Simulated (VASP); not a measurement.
# Li2O (Fm-3m) in VASP: elastic constants with PBE

Aim: the elastic constants of Li2O with PBE.

All numbers are computed with VASP 6.6.1; they aren't measurements. Logs are shortened: lines on timing, memory, paths and dates and some standing lists are left out, and cuts for length are marked.

### Step 1. The cell of the first run

Symmetry: Fm-3m, No. 225, cubic system. Conventional cell: a = 4.626 Å, b = 4.626 Å, c = 4.626 Å, α = 90.00°, β = 90.00°, γ = 90.00°. Within 2.7 Å of Li (site symmetry -43m) lie 4 O at 2.00 Å and 6 Li at 2.31 Å. O (site symmetry m-3m) has 8 Li at 2.00 Å within 2.7 Å.

### Step 2. Elastic constants, PBE

File INCAR:

```
ALGO = Normal
EDIFF = 1E-8
ENCUT = 750
GGA = PE
GGA_COMPAT = False
IBRION = 6
ISIF = 3
ISMEAR = 0
LASPH = True
LCHARG = True
LREAL = False
LWAVE = False
NELM = 120
NFREE = 2
NSW = 1
POTIM = 0.015
PREC = Accurate
SIGMA = 0.01
```

File KPOINTS:

```
k-points
0
Gamma
  8 8 8
```

File POSCAR:

```
Li2O
1.0
    0.0000000000      2.3130104653      2.3130104653
    2.3130104653      0.0000000000      2.3130104653
    2.3130104653      2.3130104653      0.0000000000
Li O
2 1
Direct
    0.7500000000      0.7500000000      0.7500000000
    0.2500000000      0.2500000000      0.2500000000
    0.0000000000      0.0000000000      0.0000000000
```

Potentials or basis: VASP PAW PBE potentials, release 64 (Li_sv, O).

On the command line:

```bash
$ cat potpaw_PBE.64/Li_sv/POTCAR potpaw_PBE.64/O/POTCAR > POTCAR
$ mpirun -np 1 vasp_std > vasp.out
```

OUTCAR:

```text
EDIFF = 1E-8
   ENCUT = 750
   GGA = PE
   IBRION = 6
   ISIF = 3
   ISMEAR = 0
   LASPH = True
   LREAL = False
   NELM = 120
   NFREE = 2
   NSW = 1
   POTIM = 0.015
   PREC = Accurate

 ion  position               nearest neighbor table
   1  0.750  0.750  0.750-   3 2.00   3 2.00   3 2.00   3 2.00   2 2.31   2 2.31   2 2.31   2 2.31
                             2 2.31   2 2.31
   2  0.250  0.250  0.250-   3 2.00   3 2.00   3 2.00   3 2.00   1 2.31   1 2.31   1 2.31   1 2.31
                             1 2.31   1 2.31
   3  0.000  0.000  0.000-   1 2.00   2 2.00   1 2.00   1 2.00   1 2.00   2 2.00   2 2.00   2 2.00

  LATTYP: Found a face centered cubic cell.
 ALAT       =     4.6260209306

  Lattice vectors:

 A1 = (   0.0000000000,   2.3130104653,   2.3130104653)
 A2 = (   2.3130104653,   0.0000000000,   2.3130104653)
 A3 = (   2.3130104653,   2.3130104653,   0.0000000000)

Analysis of symmetry for initial positions (statically):
=====================================================================
 Subroutine PRICEL returns:
 Original cell was already a primitive cell.

 Routine SETGRP: Setting up the symmetry group for a
 face centered cubic supercell.

 Subroutine GETGRP returns: Found 48 space group operations
 (whereof 48 operations were pure point group operations)
 out of a pool of 48 trial point group operations.

The static configuration has the point symmetry O_h .

Analysis of symmetry for dynamics (positions and initial velocities):
=====================================================================
 Subroutine PRICEL returns:
 Original cell was already a primitive cell.

 Routine SETGRP: Setting up the symmetry group for a
 face centered cubic supercell.

 Subroutine GETGRP returns: Found 48 space group operations
 (whereof 48 operations were pure point group operations)
 out of a pool of 48 trial point group operations.

The dynamic configuration has the point symmetry O_h .

 Subroutine INISYM returns: Found 48 space group operations
 (whereof 48 operations are pure point group operations),
 and found     1 'primitive' translations

----------------------------------------------------------------------------------------

                                     Primitive cell

  volume of cell :      24.7493

  direct lattice vectors                    reciprocal lattice vectors
     0.000000000  2.313010465  2.313010465    -0.216168499  0.216168499  0.216168499
     2.313010465  0.000000000  2.313010465     0.216168499 -0.216168499  0.216168499
     2.313010465  2.313010465  0.000000000     0.216168499  0.216168499 -0.216168499

  length of vectors
     3.271090770  3.271090770  3.271090770     0.374414823  0.374414823  0.374414823

  position of ions in fractional coordinates (direct lattice)
     0.750000000  0.750000000  0.750000000
     0.250000000  0.250000000  0.250000000
     0.000000000  0.000000000  0.000000000

  ion indices of the primitive-cell ions
   primitive index   ion index
                 1           1
                 2           2
                 3           3

----------------------------------------------------------------------------------------

 KPOINTS: k-points

Automatic generation of k-mesh.
 Grid dimensions read from file:
 generate k-points for:    8    8    8

 Generating k-lattice:

  Cartesian coordinates                     Fractional coordinates (reciprocal lattice)
    -0.027021062  0.027021062  0.027021062     0.125000000  0.000000000  0.000000000
     0.027021062 -0.027021062  0.027021062     0.000000000  0.125000000  0.000000000
     0.027021062  0.027021062 -0.027021062     0.000000000  0.000000000  0.125000000

  Length of vectors
     0.046801853  0.046801853  0.046801853

  Shift w.r.t. Gamma in fractional coordinates (k-lattice)
     0.000000000  0.000000000  0.000000000

 Subroutine IBZKPT returns following result:
 ===========================================

 Found     29 irreducible k-points:

[... 66 lines left out ...]
  volume/ion in A,a.u.               =       8.25        55.67
  Fermi-wavevector in a.u.,A,eV,Ry     =   1.286118  2.430412 22.505407  1.654101
  Thomas-Fermi vector in A             =   2.418212
   LORBIT       =      0    0 simple, 1 ext, 2 COOP (PROOUT), +10 PAW based schemes
   GGA     = PE    functional components
   LHFCALC =     F    Hartree Fock is set to
   AEXX    =    0.0000 exact exchange contribution
   IVDW    =     0    specifies the selected vdW correction
   LEPSILON=     F    determine dielectric tensor
   LRPA    =     F    only Hartree local field effects (RPA)
 finite differences with symmetry
 non-spin polarized calculation
 Gauss-broadening in eV      SIGMA  =   0.01
  energy-cutoff  :      750.00
  volume of cell :       24.75
 maximum number of plane-waves:      1174
 NGX is ok and might be reduce to    30

--------------------------------------- Ionic step        1  -------------------------------------------

 number of electron      11.9999999 magnetization

 Free energy of the ion-electron system (eV)
  ---------------------------------------------------
  ext. energy  EPLUGINS =         0.00000000
  ---------------------------------------------------
  free energy    TOTEN  =       -14.35626051 eV

  energy without entropy =      -14.35626051  energy(sigma->0) =      -14.35626051

------------------------ aborting loop because EDIFF is reached ----------------------------------------

  FORCE on cell =-STRESS in cart. coord.  units (eV):
  Direction    XX          YY          ZZ          XY          YZ          ZX
  --------------------------------------------------------------------------------------
  -------------------------------------------------------------------------------------
  Total       -0.0502142     -0.0502142     -0.0502142     -0.0000000     -0.0000000      0.0000000
  in kB       -3.2506798     -3.2506798     -3.2506798     -0.0000000     -0.0000000      0.0000000
  external PRESSURE =      -3.2506798 kB  Pullay stress =       0.0000000 kB
[... 92 lines left out ...]
  FREE ENERGIE OF THE ION-ELECTRON SYSTEM (eV)
  ---------------------------------------------------
  free  energy   TOTEN  =       -14.3533528611 eV

  energy  without entropy=      -14.3533528611  energy(sigma->0) =      -14.35335286

[... ionic steps 4 to 14 ...]

--------------------------------------- Ionic step       15  -------------------------------------------

 number of electron      12.0000000 magnetization

------------------------ aborting loop because EDIFF is reached ----------------------------------------
[... 69 lines left out ...]
--------------------------------------- Ionic step       17  -------------------------------------------

 number of electron      11.9999999 magnetization

 Free energy of the ion-electron system (eV)
  ---------------------------------------------------
  ext. energy  EPLUGINS =         0.00000000
  ---------------------------------------------------
  free energy    TOTEN  =       -14.35569215 eV

  energy without entropy =      -14.35569215  energy(sigma->0) =      -14.35569215

 E-fermi :   1.3600     XC(G=0):  -9.7347

 val. band max:        1.3116239006   @ k =   0.0000   0.0000   0.0000
 cond. band min:       6.2816903128   @ k =   0.5000   0.5000   0.0000
 fundamental gap:      4.9700664123
 Fermi energy:         1.3600055026

 k-point     1 :       0.0000    0.0000    0.0000
  band No.  band energies     occupation
      1     -41.6786      2.00000
      2     -41.3533      2.00000
      3     -14.1304      2.00000
      4       1.3108      2.00000
      5       1.3108      2.00000
      6       1.3116      2.00000
      7       6.5468      0.00000
      8      13.2252      0.00000
      9      13.2260      0.00000
     10      13.2260      0.00000
[... 287 lines left out ...]
 k-point    24 :      -0.3750    0.2500    0.1250
  band No.  band energies     occupation
      1     -41.5011      2.00000
      2     -41.5006      2.00000
      3     -13.8749      2.00000
      4      -1.1363      2.00000
      5       0.3106      2.00000
      6       0.5092      2.00000
      7       9.2469      0.00000
      8      11.5249      0.00000
      9      14.3361      0.00000
     10      14.6839      0.00000

 [... further k-points ...]

------------------------ aborting loop because EDIFF is reached ----------------------------------------

  FORCE on cell =-STRESS in cart. coord.  units (eV):
  Direction    XX          YY          ZZ          XY          YZ          ZX
  --------------------------------------------------------------------------------------
  -------------------------------------------------------------------------------------
  Total       -0.0494302     -0.0480073     -0.0480073      0.0000000      0.0000000      0.0000000
  in kB       -3.1999263     -3.1078124     -3.1078124      0.0000000      0.0000000      0.0000000
  external PRESSURE =      -3.1385170 kB  Pullay stress =       0.0000000 kB
[... 18 lines left out ...]
  FREE ENERGIE OF THE ION-ELECTRON SYSTEM (eV)
  ---------------------------------------------------
  free  energy   TOTEN  =       -14.3556921460 eV

  energy  without entropy=      -14.3556921460  energy(sigma->0) =      -14.35569215

 INTERNAL STRAIN TENSORS FROM STRAINED CELLS
 ============================================

 INTERNAL STRAIN TENSOR FOR ION    1 for displacements in x,y,z  (eV/Angst):
          X           Y           Z          XY          YZ          ZX
  --------------------------------------------------------------------------------
  x    -0.00000     0.00000     0.00000     0.00000     0.13921     0.00000
  y     0.00000     0.00000     0.00000     0.00000    -0.00000     0.13911
  z     0.00000     0.00000     0.00000     0.13952     0.00000     0.00000

 INTERNAL STRAIN TENSORS FROM DISPLACED ATOMS
 ============================================

 INTERNAL STRAIN TENSOR FOR ION    1 for displacements in x,y,z  (eV/Angst):
          X           Y           Z          XY          YZ          ZX
  --------------------------------------------------------------------------------
  x     0.00000    -0.00000    -0.00000     0.00000     0.14022     0.00000
  y     0.00000    -0.00000     0.00000     0.00000     0.00000     0.14022
  z     0.00000     0.00000    -0.00000     0.14022     0.00000     0.00000

 INTERNAL STRAIN TENSOR FOR ION    3 for displacements in x,y,z  (eV/Angst):
          X           Y           Z          XY          YZ          ZX
  --------------------------------------------------------------------------------
  x     0.00000     0.00000     0.00000     0.00000     0.00000     0.00000
  y     0.00000     0.00000     0.00000     0.00000     0.00000     0.00000
  z     0.00000     0.00000     0.00000     0.00000     0.00000     0.00000

 Eigenvectors and eigenvalues of the dynamical matrix
 ----------------------------------------------------

   1 f  =   15.604474 THz    98.045799 2PiTHz  520.509209 cm-1    64.534888 meV
             X         Y         Z           dx          dy          dz
      3.469516  3.469516  3.469516    -0.267539    0.206489   -0.621116
      1.156505  1.156505  1.156505     0.267539   -0.206489    0.621116
      0.000000  0.000000  0.000000    -0.000000   -0.000000    0.000000
[... 43 lines left out ...]
   9 f/i=    0.006630 THz     0.041659 2PiTHz    0.221163 cm-1     0.027421 meV
             X         Y         Z           dx          dy          dz
      3.469516  3.469516  3.469516     0.022134   -0.445540    0.186475
      1.156505  1.156505  1.156505     0.022134   -0.445540    0.186475
      0.000000  0.000000  0.000000     0.033405   -0.672416    0.281432

--------------------------------------------------------------------------------------------------------

 ELASTIC MODULI CONTR FROM IONIC RELAXATION (kBar)
 Direction    XX          YY          ZZ          XY          YZ          ZX
 --------------------------------------------------------------------------------
 XX          -0.0000      0.0000     -0.0000      0.0000     -0.0000     -0.0000
 YY           0.0000     -0.0000      0.0000     -0.0000      0.0000      0.0000
 ZZ          -0.0000      0.0000     -0.0000      0.0000      0.0000     -0.0000
 XY           0.0000     -0.0000      0.0000     -0.3645      0.0000      0.0000
 YZ          -0.0000      0.0000      0.0000      0.0000     -0.3645     -0.0000
 ZX          -0.0000      0.0000     -0.0000      0.0000      0.0000     -0.3645
 --------------------------------------------------------------------------------

 TOTAL ELASTIC MODULI (kBar)
 Direction    XX          YY          ZZ          XY          YZ          ZX
 --------------------------------------------------------------------------------
 XX        2074.3545    200.1724    200.1724      0.0000      0.0000     -0.0000
 YY         200.1724   2074.3545    200.1724     -0.0000     -0.0000     -0.0000
 ZZ         200.1724    200.1724   2074.3545     -0.0000      0.0000      0.0000
 XY           0.0000     -0.0000     -0.0000    573.0592      0.0000      0.0000
 YZ           0.0000     -0.0000      0.0000      0.0000    573.0592     -0.0000
 ZX          -0.0000     -0.0000      0.0000      0.0000      0.0000    573.0592
 --------------------------------------------------------------------------------
```

Run time: 14 min. Hardware: 1 thread of Oxide Virtual Turin-like, shared host; peak memory 0.22 GiB.

What came out:

| Item | Value |
| --- | --- |
| Elastic constants C11, C12, C44 | 207, 20, 57 GPa |
| Voigt bulk modulus | 82 GPa |
| Highest phonon frequency at Γ, LO-TO splitting left out | 521 cm⁻¹ |

Phonon frequencies in cm⁻¹ (negative: imaginary):
| q point | frequencies |
| --- | --- |
| (0.000, 0.000, 0.000) | 0 0 0 429 429 429 521 521 521 |

Elastic tensor in Voigt notation (GPa, in the Cartesian axes of the cell as first typed):
```
207  20  20   0   0   0
 20 207  20   0   0   0
 20  20 207   0   0   0
  0   0   0  57   0   0
  0   0   0   0  57   0
  0   0   0   0   0  57
```

Clamped-ion elastic tensor (GPa):
```
207  20  20   0   0   0
 20 207  20   0   0   0
 20  20 207   0   0   0
  0   0   0  57   0   0
  0   0   0   0  57   0
  0   0   0   0   0  57
```

On the elastic constants: the cell is under a tension of 0.33 GPa (a pressure of −0.33 GPa), the mean of the first three numbers on the first "in kB" line of OUTCAR. VASP's IBRION = 6 tables leave the pressure out of the nine constants of the upper-left block (C11, C12, …, C33). This is a convention, and it matters only for a stressed cell: the moduli and the test of stability need the slopes of stress against strain, which include it. So 0.33 GPa was taken from those nine, and the others, such as C44, are unchanged. The table in the OUTCAR excerpt is as VASP printed it.
